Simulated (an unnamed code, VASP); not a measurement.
**Two plane-wave programs on In2C**

```
CELL_PARAMETERS angstrom
-3.56363 0.00000 0.00000
0.00000 0.00000 -5.01147
0.00000 -6.17239 0.00000
ATOMIC_POSITIONS crystal
In 0.00000 0.24719 0.66667
In 0.50000 0.24719 0.16667
In 0.50000 0.75281 0.83333
In 0.00000 0.75281 0.33333
C 0.00000 0.00000 0.00000
C 0.50000 0.00000 0.50000
```

Alike in both runs: task single point; functional PBE; k mesh 6 × 4 × 4; occupations gaussian, width 0.2 eV; no spin polarisation.

|  | VASP | unnamed code |
| --- | --- | --- |
| version | VASP 6.6.1 | unnamed code |
| potentials or method | VASP PAW PBE potentials, release 64 (In_d, C), cutoff 520 eV | scalar-relativistic, plane waves, PAW |
| valence electrons in the cell | 60 | 60 |

VASP gave:

```
gap on the k mesh at the Fermi level (eV)                     : none
pressure (GPa)                                                : -0.2
traceless stress, the component that is largest in VASP (GPa) : -0.32
```

Problem. Which values does the unnamed code return?

Solution. gap on the k mesh at the Fermi level (eV): none; pressure (GPa): -0.2; traceless stress, the component that is largest in VASP (GPa): -0.34.

A gap of «none» marks a metal or a gap that the smearing closes.

Cost of the runs:

|  | VASP | unnamed code |
| --- | --- | --- |
| wall time | not given | 4.1 s |
| run on | 1 core | 1 thread |
| processor | Intel Xeon 6975P-C (Granite Rapids) | AMD EPYC 9R14 (Zen 4) |
| launch command | `mpirun -np 1 vasp_std > vasp.out` | `dft run input.yaml --threads 1 --pin off --max-ram 2560MiB --backend cpu --events-out ev --progress --plain --runs-dir out` |

Each run was timed once on a shared host, so it is rough. A run may also have computed things that aren't shown. The unnamed code was a development build.
